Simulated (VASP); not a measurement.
# ZnO (Cmc2_1) in VASP: relaxation of cell and atoms with PBEsol

Aim: the relaxation of cell and atoms of ZnO with PBEsol.

All numbers are computed with VASP 6.6.1; they aren't measurements. Logs are shortened: lines on timing, memory, paths and dates and some standing lists are left out, and cuts for length are marked.

## (1) The cell of the first run

It takes space group Cmc2_1 (No. 36, orthorhombic). The conventional cell has a = 3.248 Å, b = 5.554 Å, c = 5.254 Å, α = 90.00°, β = 90.00°, γ = 90.00°. Within 2.6 Å of Zn (site symmetry m) lie 4 O at 1.97 to 1.98 Å. Within 2.6 Å of O (site symmetry m) lie 4 Zn at 1.97 to 1.98 Å.

## (2) Relaxation of cell and atoms, PBEsol

The input, INCAR:

```
ALGO = Normal ; EDIFF = 1E-7
EDIFFG = -0.01 ; ENCUT = 600
GGA = PS ; GGA_COMPAT = F
IBRION = 2 ; ISIF = 3
ISMEAR = -1 ; LASPH = T
LCHARG = F ; LREAL = F
LWAVE = F ; NELM = 120
NELMIN = 4 ; NSW = 100
PREC = Accurate ; SIGMA = 0.03
```

The input, KPOINTS:

```
k-points
0
Gamma
  9 9 4
```

The input, POSCAR:

```
ZnO
1.0
    1.6241279400     -2.7770006800      0.0000000000
    1.6241279400      2.7770006800      0.0000000000
    0.0000000000      0.0000000000      5.2544342600
Zn O
2 2
Direct
    0.8484730000      0.1515270000      0.9998270000
    0.1515270000      0.8484730000      0.4998270000
    0.1821900000      0.8178100000      0.8751730000
    0.8178100000      0.1821900000      0.3751730000
```

Potentials or basis: VASP PAW PBE potentials, release 64 (Zn, O).

The run is started by

```console
$ cat potpaw_PBE.64/Zn/POTCAR potpaw_PBE.64/O/POTCAR > POTCAR
$ mpirun -np 1 vasp_std > vasp.out
```

OUTCAR:

```text
EDIFF = 1E-7
   EDIFFG = -0.01
   ENCUT = 600
   GGA = PS
   IBRION = 2
   ISIF = 3
   ISMEAR = -1
   LASPH = T
   LREAL = F
   NELM = 120
   NELMIN = 4
   NSW = 100
   PREC = Accurate

 ion  position               nearest neighbor table
   1  0.848  0.152  1.000-   3 1.97   4 1.98   3 1.98   3 1.98
   2  0.152  0.848  0.500-   4 1.97   3 1.98   4 1.98   4 1.98
   3  0.182  0.818  0.875-   1 1.97   2 1.98   1 1.98   1 1.98
   4  0.818  0.182  0.375-   2 1.97   1 1.98   2 1.98   2 1.98

  LATTYP: Found a base centered orthorhombic cell.
 ALAT       =     3.2482558800
 B/A-ratio  =     1.7098410855
 C/A-ratio  =     1.6176171010

  Lattice vectors:

 A1 = (   1.6241279400,  -2.7770006800,   0.0000000000)
 A2 = (   1.6241279400,   2.7770006800,   0.0000000000)
 A3 = (   0.0000000000,   0.0000000000,   5.2544342600)

Analysis of symmetry for initial positions (statically):
=====================================================================
 Subroutine PRICEL returns:
 Original cell was already a primitive cell.

 Routine SETGRP: Setting up the symmetry group for a
 base centered orthorhombic supercell.

 Subroutine GETGRP returns: Found  4 space group operations
 (whereof  2 operations were pure point group operations)
 out of a pool of  8 trial point group operations.

The static configuration has the point symmetry C_1h.
 The point group associated with its full space group is C_2v.

Analysis of symmetry for dynamics (positions and initial velocities):
=====================================================================
 Subroutine PRICEL returns:
 Original cell was already a primitive cell.

 Routine SETGRP: Setting up the symmetry group for a
 base centered orthorhombic supercell.

 Subroutine GETGRP returns: Found  4 space group operations
 (whereof  2 operations were pure point group operations)
 out of a pool of  8 trial point group operations.

The dynamic configuration has the point symmetry C_1h.
 The point group associated with its full space group is C_2v.

 Subroutine INISYM returns: Found  4 space group operations
 (whereof  2 operations are pure point group operations),
 and found     1 'primitive' translations

----------------------------------------------------------------------------------------

                                     Primitive cell

  volume of cell :      47.3971

  direct lattice vectors                    reciprocal lattice vectors
     1.624127940 -2.777000680  0.000000000     0.307857520 -0.180050370  0.000000000
     1.624127940  2.777000680  0.000000000     0.307857520  0.180050370  0.000000000
     0.000000000  0.000000000  5.254434260     0.000000000  0.000000000  0.190315446

  length of vectors
     3.217067662  3.217067662  5.254434260     0.356643223  0.356643223  0.190315446

  position of ions in fractional coordinates (direct lattice)
     0.848473000  0.151527000  0.999827000
     0.151527000  0.848473000  0.499827000
     0.182190000  0.817810000  0.875173000
     0.817810000  0.182190000  0.375173000

  ion indices of the primitive-cell ions
   primitive index   ion index
                 1           1
                 2           2
                 3           3
                 4           4

----------------------------------------------------------------------------------------

 KPOINTS: k-points

Automatic generation of k-mesh.
 Grid dimensions read from file:
 generate k-points for:    9    9    4

 Generating k-lattice:

  Cartesian coordinates                     Fractional coordinates (reciprocal lattice)
     0.034206391 -0.020005597  0.000000000     0.111111111  0.000000000  0.000000000
     0.034206391  0.020005597  0.000000000     0.000000000  0.111111111  0.000000000
     0.000000000  0.000000000  0.047578862     0.000000000  0.000000000  0.250000000

  Length of vectors
     0.039627025  0.039627025  0.047578862

  Shift w.r.t. Gamma in fractional coordinates (k-lattice)
     0.000000000  0.000000000  0.000000000

 Subroutine IBZKPT returns following result:
 ===========================================

 Found     75 irreducible k-points:

 Following reciprocal coordinates:
            Coordinates               Weight
  0.000000  0.000000  0.000000      1.000000
  0.111111 -0.000000  0.000000      4.000000
  0.222222 -0.000000  0.000000      4.000000
  0.333333  0.000000  0.000000      4.000000
  0.444444 -0.000000  0.000000      4.000000
  0.111111  0.111111  0.000000      2.000000
[... 16 lines left out ...]
 -0.333333  0.333333  0.000000      2.000000
  0.444444  0.444444  0.000000      2.000000
 [... further k-points ...]
   k-points           NKPTS =     75   k-points in BZ     NKDIM =     75   number of bands    NBANDS=     22
   number of dos      NEDOS =    301   number of ions     NIONS =      4
   total plane-waves  NPLWV =  32928
   dimension x,y,z NGX =    28 NGY =   28 NGZ =   42
   dimension x,y,z NGXF=    56 NGYF=   56 NGZF=   84
   ions per type =               2   2
   NGX,Y,Z   is equivalent  to a cutoff of  14.47, 14.47, 13.29 a.u.
   NGXF,Y,Z  is equivalent  to a cutoff of  28.94, 28.94, 26.58 a.u.
 SYSTEM =  unknown system
   PREC   = accura    normal or accurate (medium, high low for compatibility)
   ISTART =      0    job   : 0-new  1-cont  2-samecut
   ICHARG =      2    charge: 1-file 2-atom 10-const
   ISPIN  =      1    spin polarized calculation?
   LNONCOLLINEAR =      F non collinear calculations
   LSORBIT =      F    spin-orbit coupling
   LASPH  =      T    aspherical Exc in radial PAW
   ENCUT  =  600.0 eV  44.10 Ry    6.64 a.u.   6.43  6.43 10.49*2*pi/ulx,y,z
   NELM   =    120;   NELMIN=  4; NELMDL= -5     # of ELM steps
   EDIFF  = 0.1E-06   stopping-criterion for ELM
   LREAL  =      F    real-space projection
   EDIFFG = -.1E-01   stopping-criterion for IOM
   NSW    =    100    number of steps for IOM
   IBRION =      2    ionic relax: 0-MD 1-quasi-New 2-CG
   NFREE  =      1    steps in history (QN), initial steepest desc. (CG)
   ISIF   =      3    stress and relaxation
   ISYM   =      2    0-nonsym 1-usesym 2-fastsym
   POTIM  = 0.5000    time-step for ionic-motion
   TEBEG  =    0.0;   TEEND  =   0.0 temperature during run
   PSTRESS=    0.0 pullay stress
   NELECT =      36.0000    total number of electrons
   NUPDOWN=      -1.0000    fix difference up-down
   EMIN   =  10.00;   EMAX   =-10.00  energy-range for DOS
   EFERMI =   0.00;   METHOD = LEGACY
   ISMEAR =    -1;   SIGMA  =   0.03  broadening in eV -4-tet -1-fermi 0-gaus
   EFERMI_NEDOS =   21; number of points for ismear=-14 and -15
   IALGO  =     38    algorithm
   IMIX   =      4    mixing-type and parameters
     AMIX     =   0.40;   BMIX     =  1.00
     AMIX_MAG =   1.60;   BMIX_MAG =  1.00
  volume/ion in A,a.u.               =      11.85        79.96
  Fermi-wavevector in a.u.,A,eV,Ry     =   1.493682  2.822650 30.355784  2.231087
  Thomas-Fermi vector in A             =   2.606052
   LORBIT       =      0    0 simple, 1 ext, 2 COOP (PROOUT), +10 PAW based schemes
   GGA     = PS    functional components
   LHFCALC =     F    Hartree Fock is set to
   AEXX    =    0.0000 exact exchange contribution
   IVDW    =     0    specifies the selected vdW correction
   LEPSILON=     F    determine dielectric tensor
   LRPA    =     F    only Hartree local field effects (RPA)
 conjugate gradient relaxation of ions
 non-spin polarized calculation
  energy-cutoff  :      600.00
  volume of cell :       47.40
 maximum number of plane-waves:      1603
 NGX is ok and might be reduce to    28
   NGX = 13   NGY = 13   NGZ = 21

--------------------------------------- Ionic step        1  -------------------------------------------

 number of electron      36.0000016 magnetization

 Free energy of the ion-electron system (eV)
  ---------------------------------------------------
  ext. energy  EPLUGINS =         0.00000000
  ---------------------------------------------------
  free energy    TOTEN  =       -19.39620142 eV

  energy without entropy =      -19.39620131  energy(sigma->0) =      -19.39620136

------------------------ aborting loop because EDIFF is reached ----------------------------------------

  FORCE on cell =-STRESS in cart. coord.  units (eV):
  Direction    XX          YY          ZZ          XY          YZ          ZX
  --------------------------------------------------------------------------------------
  -------------------------------------------------------------------------------------
  Total       -0.1353928      0.0676273     -0.2266782      0.0000000      0.0000000      0.0000000
  in kB       -4.5767146      2.2860209     -7.6624572      0.0000000      0.0000000      0.0000000
  external PRESSURE =      -3.3177170 kB  Pullay stress =       0.0000000 kB
[... 95 lines left out ...]
  FREE ENERGIE OF THE ION-ELECTRON SYSTEM (eV)
  ---------------------------------------------------
  free  energy   TOTEN  =       -19.3996776831 eV

  energy  without entropy=      -19.3996776049  energy(sigma->0) =      -19.39967764

[... ionic steps 4 to 12 ...]

--------------------------------------- Ionic step       13  -------------------------------------------

 number of electron      36.0000004 magnetization

------------------------ aborting loop because EDIFF is reached ----------------------------------------

  FORCE on cell =-STRESS in cart. coord.  units (eV):
  Direction    XX          YY          ZZ          XY          YZ          ZX
  --------------------------------------------------------------------------------------
  -------------------------------------------------------------------------------------
  Total       -0.0494687     -0.0604305      0.1709586      0.0000000      0.0000000      0.0000000
  in kB       -1.6736538     -2.0445217      5.7839744      0.0000000      0.0000000      0.0000000
  external PRESSURE =       0.6885997 kB  Pullay stress =       0.0000000 kB
[... 61 lines left out ...]
  energy  without entropy=      -19.4148973665  energy(sigma->0) =      -19.41489741

--------------------------------------- Ionic step       15  -------------------------------------------

 number of electron      36.0000006 magnetization

 Free energy of the ion-electron system (eV)
  ---------------------------------------------------
  ext. energy  EPLUGINS =         0.00000000
  ---------------------------------------------------
  free energy    TOTEN  =       -19.41495831 eV

  energy without entropy =      -19.41495823  energy(sigma->0) =      -19.41495827

 E-fermi :   1.4442     XC(G=0): -11.2079

 val. band max:        1.0905127133   @ k =   0.0000   0.0000   0.0000
 cond. band min:       1.7717418185   @ k =   0.0000   0.0000   0.0000
 fundamental gap:      0.6812291052
 Fermi energy:         1.4442074090

 k-point     1 :       0.0000    0.0000    0.0000
  band No.  band energies     occupation
      1     -16.9899      2.00000
      2     -16.2439      2.00000
      3      -4.6707      2.00000
      4      -4.6484      2.00000
      5      -4.6479      2.00000
      6      -4.6046      2.00000
[... 574 lines left out ...]
      6      -4.0862      2.00000
[... 14 lines left out ...]
     21       8.5372      0.00000
     22       9.5795      0.00000

 [... further k-points ...]

------------------------ aborting loop because EDIFF is reached ----------------------------------------

  FORCE on cell =-STRESS in cart. coord.  units (eV):
  Direction    XX          YY          ZZ          XY          YZ          ZX
  --------------------------------------------------------------------------------------
  -------------------------------------------------------------------------------------
  Total       -0.0119736     -0.0350730     -0.0232506      0.0000000      0.0000000      0.0000000
  in kB       -0.4047008     -1.1854503     -0.7858592      0.0000000      0.0000000      0.0000000
  external PRESSURE =      -0.7920034 kB  Pullay stress =       0.0000000 kB
[... 19 lines left out ...]
  FREE ENERGIE OF THE ION-ELECTRON SYSTEM (eV)
  ---------------------------------------------------
  free  energy   TOTEN  =       -19.4149583115 eV

  energy  without entropy=      -19.4149582263  energy(sigma->0) =      -19.41495827

 reached required accuracy - stopping structural energy minimisation
```

Wall time 24 min (1 thread of Oxide Virtual Turin-like, shared host); peak memory 0.22 GiB.

Results:

- Free energy: -19.4150 eV
- Relaxed volume: 11.85 Å³/atom
- Relaxed cell: a = 3.237 Å, b = 3.237 Å, c = 5.224 Å, α = 90.00°, β = 90.00°, γ = 120.03°
- Space group after relaxing (to 0.1 Å): P6_3mc (No. 186)
- Energy gained by relaxing: 4.7 meV/atom
- Ionic steps: 15
- Pressure after relaxing: -0.1 GPa
- Largest force after relaxing: 0.004 eV/Å
- Band gap on the k mesh: 0.68 eV

Forces in eV/Å, atoms in the order of the input:
```
Zn   0.000 -0.004  0.002
Zn   0.000  0.004  0.002
O    0.000  0.003 -0.002
O    0.000 -0.003 -0.002
```

Step by step:
```csv
step,energy change (eV),largest force (eV/Å),pressure (GPa),volume (Å³)
1,0.0000,0.1333,-0.33,47.40
2,-0.0024,0.1054,0.16,47.23
3,-0.0035,0.1509,0.82,47.03
4,-0.0049,0.1463,0.74,47.07
5,-0.0087,0.1351,0.48,47.18
6,-0.0140,0.1132,-0.17,47.40
7,-0.0143,0.0962,-1.40,47.86
8,-0.0159,0.0963,-0.78,47.63
9,-0.0177,0.0435,0.22,47.32
10,-0.0177,0.0405,0.07,47.35
11,-0.0181,0.0231,0.06,47.35
12,-0.0184,0.0317,0.04,47.36
13,-0.0185,0.0212,0.07,47.36
14,-0.0187,0.0099,-0.01,47.38
15,-0.0188,0.0045,-0.08,47.40
```

Final structure:
```
Zn O
1.0
     1.61794   -2.80397    0.00000
     1.61794    2.80397    0.00000
     0.00000    0.00000    5.22438
Zn O
2 2
Direct
  0.83319 0.16681 0.99800
  0.16681 0.83319 0.49800
  0.16651 0.83349 0.87700
  0.83349 0.16651 0.37700
```

Caveat: semilocal functionals underestimate gaps, and a narrow one can read as zero; the PAW data sets were made with another functional, which shifts forces and pressure a little.
